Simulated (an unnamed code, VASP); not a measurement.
# One calculation of AlN, two programs

The input POSCAR:

```
AlN
1.0
    0.0334088238      2.2157592970      2.2157592970
    2.2157592970      0.0334088238      2.2157592970
    2.2157592970      2.2157592970      0.0334088238
Al N
1 1
Direct
    0.0009651360      0.0009651360      0.0009651360
    0.2490348640      0.2490348640      0.2490348640
```

The input INCAR.step1:

```
ALGO     = Normal         # electronic algorithm
EDIFF    = 1E-5           # SCF threshold, eV
ENCUT    = 520            # plane-wave cutoff, eV
GGA      = PE             # functional
GGA_COMPAT= False        
ISIF     = 2              # what is computed and relaxed
ISMEAR   = 0              # smearing method
LASPH    = True           # aspherical terms in the spheres
LCHARG   = False          # write CHGCAR
LREAL    = False          # projectors in reciprocal space
LWAVE    = True           # write WAVECAR
NBANDS   = 11             # bands
NELM     = 120            # most SCF steps
PREC     = Accurate       # precision mode
SIGMA    = 0.01           # smearing width, eV
```

Contents of INCAR.step2:

```
ALGO     = Normal         # electronic algorithm
EDIFF    = 1E-6           # SCF threshold, eV
ENCUT    = 520            # plane-wave cutoff, eV
GGA      = PE             # functional
GGA_COMPAT= False        
HFSCREEN = 0.2079         # screening, 1/A
ISIF     = 2              # what is computed and relaxed
ISMEAR   = 0              # smearing method
ISTART   = 1            
LASPH    = True           # aspherical terms in the spheres
LCHARG   = False          # write CHGCAR
LHFCALC  = True           # exact exchange
LREAL    = False          # projectors in reciprocal space
LWAVE    = False          # write WAVECAR
NBANDS   = 11             # bands
NELM     = 120            # most SCF steps
PREC     = Accurate       # precision mode
PRECFOCK = Normal       
SIGMA    = 0.01           # smearing width, eV
```

The input KPOINTS:

```
k-points
0
Gamma
  6 6 6
```

Input for the unnamed code:

```yaml
crystal:
  lattice:
    - [0.0334088238, 2.215759297, 2.215759297]
    - [2.215759297, 0.0334088238, 2.215759297]
    - [2.215759297, 2.215759297, 0.0334088238]
  atoms:
    - { symbol: Al, position: [0.000965136, 0.000965136, 0.000965136] }
    - { symbol: "N", position: [0.249034864, 0.249034864, 0.249034864] }
basis:
  ecutwfc: 420
kpoints:
  mp_grid: { grid: [6, 6, 6] }
  band_path:
    path:
      - [0.0, 0.0, 0.0]
      - [0.0, 0.0, 0.0]
      - [0.5, 0.5, 0.0]
      - [0.0, 0.5, 0.5]
      - [0.5, 0.5, 0.5]
      - [0.0, 0.0, 0.5]
    npoints: 1
hamiltonian:
  xc: hse06
  pseudopotentials: { kind: paw, paw: { folder: soft_1 } }
scf:
  occupations: { method: fixed }
  n_extra_bands: 5
output:
  eigenvalues: true
```

Alike in both runs: task single point; functional HSE06; k mesh 6 × 6 × 6; no spin polarisation.

|  | VASP | unnamed code |
| --- | --- | --- |
| version | VASP 6.6.1 | unnamed code |
| potentials or method | VASP PAW PBE potentials, release 64 (Al, N) | scalar-relativistic, plane waves, PAW |
| plane-wave cutoff (eV) | 520 | 420 |
| occupations | gaussian, width 0.01 eV | fixed |
| valence electrons in the cell | 8 | 8 |

The unnamed code gave:

| Item | Value |
| --- | --- |
| gap on the k mesh at the Fermi level (eV) | 4.46 |
| least direct gap on the mesh (eV) | 5.28 |

Question: Which values does VASP return?

Answer: gap on the k mesh at the Fermi level (eV): 4.46; least direct gap on the mesh (eV): 5.27.

Run times:

- unnamed code: 11 s of wall time on 4 threads of an AMD EPYC 7R43 (Zen 3), started by `dft run input.yaml --threads 4 --pin off --max-ram 10240MiB --backend cpu --events-out ev --progress --plain --runs-dir out`.

Each time is that of a single run on a shared host, so it is rough. A run may also have computed things that aren't shown. The unnamed code was a development build.
